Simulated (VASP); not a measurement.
The system is Ni.

```
CELL_PARAMETERS angstrom
2.49176 0.00000 0.00000
-1.24588 2.15792 0.00000
0.00000 0.00000 8.13807
ATOMIC_POSITIONS crystal
Ni 0.00000 0.00000 0.00000
Ni 0.00000 0.00000 0.50000
Ni 0.33333 0.66667 0.25000
Ni 0.66667 0.33333 0.75000
```

This isn't the form of Ni at room conditions, which is fcc.

* Program: VASP 6.6.1
* Task: relaxation of cell and atoms
* Functional: BLYP
* Potentials or basis: VASP PAW PBE potentials, release 64 (Ni)
* Cutoff: 600 eV
* k mesh: 14 × 14 × 4
* Occupations: fermi-dirac, width 0.1 eV
* Spin: no spin polarisation

At the start: pressure 8.3 GPa; volume 10.94 Å³/atom.

Where does the relaxation end?

Over 7 steps the energy falls by 12.4 meV/atom and the volume is 11.43 Å³/atom (+4.5 %); space group P6_3/mmc (No. 194, to 0.1 Å) before and after.

The path:
| step | energy change (eV) | largest force (eV/Å) | pressure (GPa) | volume (Å³) |
| --- | --- | --- | --- | --- |
| 1 | 0.0000 | 0.0000 | 8.29 | 43.76 |
| 2 | -0.0188 | 0.0000 | -5.57 | 47.44 |
| 3 | -0.0493 | 0.0000 | -0.05 | 45.76 |
| 4 | -0.0493 | 0.0000 | 0.09 | 45.72 |
| 5 | -0.0494 | 0.0000 | 0.09 | 45.71 |
| 6 | -0.0494 | 0.0000 | 0.11 | 45.71 |
| 7 | -0.0494 | 0.0000 | 0.09 | 45.71 |

Final structure:
```
Ni
1.0
     2.52512    0.00000    0.00000
    -1.26256    2.18682    0.00000
     0.00000    0.00000    8.27843
Ni
4
Direct
  0.00000 0.00000 0.00000
  0.00000 0.00000 0.50000
  0.33333 0.66667 0.25000
  0.66667 0.33333 0.75000
```

Caveat: the highest band is partly filled, so the run has too few bands; the PAW data sets were made with another functional, which shifts forces and pressure a little; the run has no spin polarisation.

Timing: the BLYP cell relaxation behind this (4 atoms in its input) took 4.8 min of wall time on one MPI rank of Intel Xeon 6975P-C (Granite Rapids). Command: `mpirun -np 1 vasp_std > vasp.out`. The host was shared, so the time is rough.
